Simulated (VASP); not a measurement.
Wanted: the native input for a VASP 6.6.1 run.

```yaml
Task: single point
Functional: LDA
Potentials_or_basis: VASP PAW LDA potentials, release 64 (Al, C)
Cutoff: 520 eV
k_mesh: 6 × 6 × 1
Occupations: methfessel-paxton, width 0.1 eV
Spin: no spin polarisation
Dipole_correction: yes
Further_INCAR_settings: ALGO = Normal; EDIFF = 1e-06; NBANDS = 44; NELMDL = -8
```

The structure of Al9C8 (an interface model) lies in POSCAR:

```
Al9C8
1.0
    4.8889137392      0.0000000000      0.0000000000
   -2.4444568696      4.2339234951      0.0000000000
    0.0000000000      0.0000000000     21.2998223032
Al C
9 8
Direct
   -0.0000003333     -0.0000003333      0.3286412394
    0.3333333333      0.6666670000      0.3286412394
    0.6666670000      0.3333333333      0.3286412394
    0.3333333333      1.0002973997      0.4379580828
    0.6663692670      0.6663692670      0.4379580828
    0.0002973997      0.3333333333      0.4379580828
    0.6666666667      1.0000000000      0.5475986291
    0.0000000000      0.6666666667      0.5475986291
    0.3333333333      0.3333333333      0.5473924451
    0.5000274947      0.6667748358      0.7061618385
    0.5000806744      0.1666391720      0.7061618385
    1.0000000000      0.6666666667      0.7059639963
    0.9998918309      0.1665859922      0.7061618385
    0.6667748358      0.5000274947      0.7061618385
    0.6666666667      1.0000000000      0.7059639963
    0.1666391720      0.5000806744      0.7061618385
    0.1665859922      0.9998918309      0.7061618385
```

One way to write it, as run:

INCAR

```
PREC = Accurate
ENCUT = 520
EDIFF = 1E-6
ISMEAR = 1
SIGMA = 0.1
LREAL = F
LASPH = T
NELM = 120
ALGO = Normal
ISIF = 2
LWAVE = F
LCHARG = T
LDIPOL = T
IDIPOL = 3
DIPOL = 0.5 0.5 0.564
LELF = T
LVHAR = T
LVACPOTAV = T
NBANDS = 44
GGA_COMPAT = F
NELMDL = -8
```

KPOINTS

```
Automatic mesh
0
Gamma
  6 6 1
```

Potentials or basis: VASP PAW LDA potentials, release 64 (Al, C).

Command:

```bash
$ cat potpaw_LDA.64/Al/POTCAR potpaw_LDA.64/C/POTCAR > POTCAR
$ mpirun -np 1 vasp_std > vasp.out
```

Results of the run:

```
Largest force          : 0.075 eV/Å
Band gap on the k mesh : zero (an odd number of electrons rules out a gap without spin polarisation)
```

Caveat: an odd number of electrons without spin polarisation forces a metal; a magnetic or distorted state may lie lower.

Wall time 9.5 min on 1 thread of Intel Xeon 8259CL, with other jobs on the host, peak memory 0.38 GiB.
